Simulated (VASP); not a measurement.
# Ti4B in VASP: a series of runs

Ti4B is run at these levels: PBE; tasks: single point.

Everything below comes from runs of VASP 6.6.1. Logs are shortened: lines on timing, memory, paths and dates and some standing lists are left out, and cuts for length are marked.

### Step 1. The cell of the first run

Symmetry: I-43m, No. 217, cubic system. The conventional cell has a = 5.402 Å, b = 5.402 Å, c = 5.402 Å, α = 90.00°, β = 90.00°, γ = 90.00°. Within 3.1 Å of Ti (site symmetry 3m) lie 2 B at 2.33 to 2.35 Å and 6 Ti at 2.70 Å. Within 3.1 Å of B (site symmetry -43m) lie 8 Ti at 2.33 to 2.35 Å.

The cell was generated, and may not be a known phase.

### Step 2. Single point, PBE

Contents of INCAR:

```
SYSTEM = Ti4B
ALGO = Normal
EDIFF = 1E-6
ENCUT = 520
GGA = PE
ISIF = 2
ISMEAR = 0
LASPH = .TRUE.
LCHARG = .FALSE.
LREAL = .FALSE.
LWAVE = .FALSE.
NBANDS = 34
NELM = 100
PREC = Accurate
SIGMA = 0.1
```

Contents of KPOINTS:

```
k-points
0
G
  6 6 6
  0 0 0
```

Contents of POSCAR:

```
Ti4B
1.0
   -2.7008609627      2.7008609627      2.7008609627
    2.7008609627     -2.7008609627      2.7008609627
    2.7008609627      2.7008609627     -2.7008609627
Ti B
4 1
Direct
    0.5027631346      0.5027631346      0.5027631346
    0.0000000000      0.0000000000      0.4972368654
    0.0000000000      0.4972368654      0.0000000000
    0.4972368654      0.0000000000      0.0000000000
    0.0000000000      0.0000000000      0.0000000000
```

Potentials or basis: VASP PAW PBE potentials, release 64 (Ti_sv, B).

On the command line:

```
$ cat potpaw_PBE.64/Ti_sv/POTCAR potpaw_PBE.64/B/POTCAR > POTCAR
$ mpirun -np 1 vasp_std > vasp.out
```

OUTCAR:

```text
SYSTEM = Ti4B
   EDIFF = 1E-6
   ENCUT = 520
   GGA = PE
   ISIF = 2
   ISMEAR = 0
   LASPH = .TRUE.
   LREAL = .FALSE.
   NELM = 100
   PREC = Accurate

 ion  position               nearest neighbor table
   1  0.503  0.503  0.503-   5 2.33   5 2.35   4 2.70   2 2.70   4 2.70   3 2.70   2 2.70   3 2.70

   2  0.000  0.000  0.497-   5 2.33   5 2.35   4 2.70   1 2.70   1 2.70   3 2.70   3 2.70   4 2.70

   3  0.000  0.497  0.000-   5 2.33   5 2.35   4 2.70   1 2.70   1 2.70   2 2.70   2 2.70   4 2.70

   4  0.497  0.000  0.000-   5 2.33   5 2.35   2 2.70   1 2.70   1 2.70   3 2.70   2 2.70   3 2.70

   5  0.000  0.000  0.000-   1 2.33   2 2.33   3 2.33   4 2.33   1 2.35   2 2.35   3 2.35   4 2.35

  LATTYP: Found a body centered cubic cell.
 ALAT       =     5.4017219254

  Lattice vectors:

 A1 = (  -2.7008609627,   2.7008609627,   2.7008609627)
 A2 = (   2.7008609627,  -2.7008609627,   2.7008609627)
 A3 = (   2.7008609627,   2.7008609627,  -2.7008609627)

Analysis of symmetry for initial positions (statically):
=====================================================================
 Subroutine PRICEL returns:
 Original cell was already a primitive cell.

 Routine SETGRP: Setting up the symmetry group for a
 body centered cubic supercell.

 Subroutine GETGRP returns: Found 24 space group operations
 (whereof 24 operations were pure point group operations)
 out of a pool of 48 trial point group operations.

The static configuration has the point symmetry T_d .

Analysis of symmetry for dynamics (positions and initial velocities):
=====================================================================
 Subroutine PRICEL returns:
 Original cell was already a primitive cell.

 Routine SETGRP: Setting up the symmetry group for a
 body centered cubic supercell.

 Subroutine GETGRP returns: Found 24 space group operations
 (whereof 24 operations were pure point group operations)
 out of a pool of 48 trial point group operations.

The dynamic configuration has the point symmetry T_d .

 Subroutine INISYM returns: Found 24 space group operations
 (whereof 24 operations are pure point group operations),
 and found     1 'primitive' translations

----------------------------------------------------------------------------------------

                                     Primitive cell

[... 85 lines left out ...]
   ENCUT  =  520.0 eV  38.22 Ry    6.18 a.u.   8.70  8.70  8.70*2*pi/ulx,y,z
   NELM   =    100;   NELMIN=  2; NELMDL= -5     # of ELM steps
   EDIFF  = 0.1E-05   stopping-criterion for ELM
   LREAL  =      F    real-space projection
   EDIFFG = 0.1E-04   stopping-criterion for IOM
   NSW    =      0    number of steps for IOM
   IBRION =     -1    ionic relax: 0-MD 1-quasi-New 2-CG
   NFREE  =      0    steps in history (QN), initial steepest desc. (CG)
   ISIF   =      2    stress and relaxation
   ISYM   =      2    0-nonsym 1-usesym 2-fastsym
   POTIM  = 0.5000    time-step for ionic-motion
   TEBEG  =    0.0;   TEEND  =   0.0 temperature during run
   PSTRESS=    0.0 pullay stress
   NELECT =      51.0000    total number of electrons
   NUPDOWN=      -1.0000    fix difference up-down
   EMIN   =  10.00;   EMAX   =-10.00  energy-range for DOS
   EFERMI =   0.00;   METHOD = LEGACY
   ISMEAR =     0;   SIGMA  =   0.10  broadening in eV -4-tet -1-fermi 0-gaus
   EFERMI_NEDOS =   21; number of points for ismear=-14 and -15
   IALGO  =     38    algorithm
   IMIX   =      4    mixing-type and parameters
     AMIX     =   0.40;   BMIX     =  1.00
     AMIX_MAG =   1.60;   BMIX_MAG =  1.00
  volume/ion in A,a.u.               =      15.76       106.36
  Fermi-wavevector in a.u.,A,eV,Ry     =   1.416042  2.675931 27.282044  2.005174
  Thomas-Fermi vector in A             =   2.537417
   LORBIT       =      0    0 simple, 1 ext, 2 COOP (PROOUT), +10 PAW based schemes
   GGA     = PE    functional components
   LHFCALC =     F    Hartree Fock is set to
   AEXX    =    0.0000 exact exchange contribution
   IVDW    =     0    specifies the selected vdW correction
   LEPSILON=     F    determine dielectric tensor
   LRPA    =     F    only Hartree local field effects (RPA)
 non-spin polarized calculation
 Gauss-broadening in eV      SIGMA  =   0.10
  energy-cutoff  :      520.00
  volume of cell :       78.81
 maximum number of plane-waves:      2154
   NGX = 17   NGY = 17   NGZ = 17

 number of electron      50.9999991 magnetization

 Free energy of the ion-electron system (eV)
  ---------------------------------------------------
  ext. energy  EPLUGINS =         0.00000000
  ---------------------------------------------------
  free energy    TOTEN  =       -36.84648636 eV

  energy without entropy =      -36.80794597  energy(sigma->0) =      -36.82721616

 E-fermi :   7.5859     XC(G=0): -11.3114

 val. band max:        7.5575731890   @ k =  -0.3333   0.3333   0.3333
 cond. band min:       7.5884637998   @ k =   0.3333   0.3333   0.0000
 fundamental gap:      0.0308906108
 Fermi energy:         7.5859272949

 k-point     1 :       0.0000    0.0000    0.0000
  band No.  band energies     occupation
      1     -49.0272      2.00000
      2     -48.8363      2.00000
      3     -48.8363      2.00000
      4     -48.8363      2.00000
      5     -25.5157      2.00000
      6     -25.5157      2.00000
[... 581 lines left out ...]
     33       9.5406      0.00000
     34       9.5406      0.00000

------------------------ aborting loop because EDIFF is reached ----------------------------------------

  FORCE on cell =-STRESS in cart. coord.  units (eV):
  Direction    XX          YY          ZZ          XY          YZ          ZX
  --------------------------------------------------------------------------------------
  -------------------------------------------------------------------------------------
  Total        0.1331615      0.1331615      0.1331615      0.0000000     -0.0000000      0.0000000
  in kB        2.7072140      2.7072140      2.7072140      0.0000000     -0.0000000      0.0000000
  external PRESSURE =       2.7072140 kB  Pullay stress =       0.0000000 kB

 VOLUME and BASIS-vectors are now :
 -----------------------------------------------------------------------------
  energy-cutoff  :      520.00
  volume of cell :       78.81
      direct lattice vectors                 reciprocal lattice vectors
    -2.700860963  2.700860963  2.700860963     0.000000000  0.185126153  0.185126153
     2.700860963 -2.700860963  2.700860963     0.185126153  0.000000000  0.185126153
     2.700860963  2.700860963 -2.700860963     0.185126153  0.185126153  0.000000000

 POSITION                                       TOTAL-FORCE (eV/Angst)
 -----------------------------------------------------------------------------------
      1.35789      1.35789      1.35789        -0.000520     -0.000520     -0.000520
      1.34297      1.34297     -1.34297         0.000520      0.000520     -0.000520
      1.34297     -1.34297      1.34297         0.000520     -0.000520      0.000520
     -1.34297      1.34297      1.34297        -0.000520      0.000520      0.000520
      0.00000      0.00000      0.00000        -0.000000      0.000000      0.000000
 -----------------------------------------------------------------------------------
    total drift:                                0.000001      0.000001      0.000002

  FREE ENERGIE OF THE ION-ELECTRON SYSTEM (eV)
  ---------------------------------------------------
  free  energy   TOTEN  =       -36.8464863551 eV

  energy  without entropy=      -36.8079459733  energy(sigma->0) =      -36.82721616
```

OSZICAR:

```text
N       E                     dE             d eps       ncg     rms          rms(c)
DAV:   1     0.660162828397E+03    0.66016E+03   -0.26073E+04  1088   0.184E+03
DAV:   2     0.410096463603E+02   -0.61915E+03   -0.60605E+03  1088   0.554E+02
DAV:   3    -0.358231675802E+02   -0.76833E+02   -0.74790E+02  1722   0.169E+02
DAV:   4    -0.447099762645E+02   -0.88868E+01   -0.87639E+01  1648   0.534E+01
DAV:   5    -0.451633899154E+02   -0.45341E+00   -0.45247E+00  1704   0.109E+01    0.202E+01
DAV:   6    -0.367201142203E+02    0.84433E+01   -0.56244E+01  1338   0.443E+01    0.513E+00
DAV:   7    -0.367717010706E+02   -0.51587E-01   -0.33142E+00  1456   0.979E+00    0.386E+00
DAV:   8    -0.368228400977E+02   -0.51139E-01   -0.19452E-01  1550   0.267E+00    0.158E+00
DAV:   9    -0.368447360874E+02   -0.21896E-01   -0.50927E-02  1462   0.134E+00    0.398E-01
DAV:  10    -0.368467604611E+02   -0.20244E-02   -0.19890E-02  1540   0.784E-01    0.121E-01
DAV:  11    -0.368466311017E+02    0.12936E-03   -0.45851E-03  1494   0.356E-01    0.951E-02
DAV:  12    -0.368464925132E+02    0.13859E-03   -0.55023E-04  1514   0.123E-01    0.201E-02
DAV:  13    -0.368464852898E+02    0.72234E-05   -0.80177E-05  1552   0.414E-02    0.657E-03
DAV:  14    -0.368464864853E+02   -0.11955E-05   -0.83646E-06  1156   0.186E-02    0.271E-03
DAV:  15    -0.368464863551E+02    0.13013E-06   -0.17378E-06   902   0.885E-03
   1 F= -.36846486E+02 E0= -.36827216E+02  d E =-.385404E-01
```

It took 32 s on 1 thread of Intel Xeon Platinum 8559C (Emerald Rapids), shared host; peak memory 0.21 GiB.

What came out:

| Property | Result |
| --- | --- |
| Free energy | -36.8465 eV |
| Pressure | 0.3 GPa |
| Band gap on the k mesh | zero (an odd number of electrons rules out a gap without spin polarisation) |

### Step 3. Single point, PBE, collinear spin

Contents of INCAR:

```
ALGO = Normal
EDIFF = 1E-6
ENCUT = 520
GGA = PE
ISIF = 2
ISMEAR = 0
ISPIN = 2
LASPH = True
LCHARG = True
LELF = True
LMAXMIX = 4
LORBIT = 11
LREAL = False
LVHAR = True
LWAVE = False
MAGMOM = 1 1 1 1 0
NBANDS = 38
NELM = 150
PREC = Accurate
SIGMA = 0.1
```

Contents of KPOINTS:

```
k-points
0
Gamma
  4 4 4
```

Contents of POSCAR:

```
Ti4B
1.0
   -2.7008609627      2.7008609627      2.7008609627
    2.7008609627     -2.7008609627      2.7008609627
    2.7008609627      2.7008609627     -2.7008609627
Ti B
4 1
Direct
    0.5000000000      0.5000000000      0.5000000000
    0.0000000000      0.0000000000      0.5000000000
    0.0000000000      0.5000000000      0.0000000000
    0.5000000000      0.0000000000      0.0000000000
    0.0000000000      0.0000000000      0.0000000000
```

Potentials or basis: VASP PAW PBE potentials, release 64 (Ti_sv, B).

On the command line:

```
$ cat potpaw_PBE.64/Ti_sv/POTCAR potpaw_PBE.64/B/POTCAR > POTCAR
$ mpirun -np 1 vasp_std > vasp.out
```

Wall time 38 s (1 thread of Intel Xeon Platinum 8559C (Emerald Rapids), shared host); peak memory 0.25 GiB.

Results (log left out):

| Item | Value |
| --- | --- |
| Free energy | -36.8360 eV |
| Pressure | 0.6 GPa |
| Net moment | 1.44 μB per cell |
| Site moments | Ti +0.28; B -0.00 μB |
| Valence electrons inside the program's atomic spheres | Ti 10.35; B 1.88 |

Levels at points of the mesh, in eV from the Fermi level:
Spin up:
```csv
k point,band 24,band 25,band 26,band 27,band 28,band 29
"(0.00, 0.00, 0.00)",-0.42,-0.42,-0.03,-0.03,-0.03,2.01
"(0.50, 0.00, 0.00)",-0.50,-0.32,0.15,0.30,0.31,1.15
"(0.50, 0.50, 0.50)",-0.69,-0.69,-0.69,-0.41,-0.41,1.37
```
Spin down:
```tsv
k point	band 21	band 22	band 23	band 24	band 25	band 26	band 27	band 28	band 29	band 30
(0.00, 0.00, 0.00)	-1.01	-1.01	-0.03	-0.03	-0.03	0.03	0.03	0.03	2.19	2.19
(0.50, 0.00, 0.00)	-1.85	-1.33	-0.49	-0.13	-0.02	0.32	0.59	0.68	1.54	1.56
(0.50, 0.50, 0.50)	-1.15	-1.15	-1.15	-0.29	-0.29	-0.29	-0.25	-0.25	1.54	1.54
```

Caveat: the k points lie up to 0.41 Å⁻¹ apart.

The gap in the log of VASP goes by the Fermi energy; the results here count the filled bands.